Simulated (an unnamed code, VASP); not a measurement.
## BN: VASP beside the unnamed code

```
CELL_PARAMETERS angstrom
1.81300 -1.81300 0.00000
1.81300 0.00000 -1.81300
8.11803 8.11803 8.11803
ATOMIC_POSITIONS crystal
B 0.66667 0.66667 0.05580
B 0.00000 0.00000 0.80024
B 0.33333 0.33333 0.20469
B 0.66667 0.66667 0.50246
B 0.00000 0.00000 0.35358
B 0.33333 0.33333 0.65135
N 0.66667 0.66667 0.39080
N 0.00000 0.00000 0.24191
N 0.33333 0.33333 0.53968
N 0.66667 0.66667 0.83746
N 0.00000 0.00000 0.68857
N 0.33333 0.33333 0.09302
```

Alike in both runs: task single point; functional PBE; k mesh 10 × 10 × 2; occupations gaussian, width 0.05 eV; no spin polarisation.

```csv
,VASP,unnamed code
version,VASP 6.6.1,unnamed code
potentials or method,"VASP PAW PBE potentials, release 64 (B, N)","scalar-relativistic, plane waves, PAW"
plane-wave cutoff (eV),520,420
valence electrons in the cell,48,48
```

|  | VASP | unnamed code | unnamed code less VASP |
| --- | --- | --- | --- |
| gap on the k mesh at the Fermi level (eV) | 0.15 | 0.14 | -0.003 |
| least direct gap on the mesh (eV) | 0.53 | 0.53 | -0.005 |
| pressure (GPa) | -5.3 | -5.5 | -0.17 |
| traceless stress, the component that is largest in VASP (GPa) | -2.68 | -2.65 | +0.023 |
| rms of the force components (eV/Å) | 0.890 | 0.891 | +0.0002 |

Atom by atom the forces differ by 0.004 eV/Å (rms over components).

How long it took:

- unnamed code: 3.8 s of wall time on 2 threads of an AMD EPYC 7R43 (Zen 3), started by `dft run input.yaml --threads 2 --pin off --max-ram 5120MiB --backend cpu --events-out ev --progress --plain --runs-dir out`.

Each time is that of a single run on a shared host, so it is rough. A time includes anything else that the run computed. The unnamed code was a development build. These times show the scale of the cost.
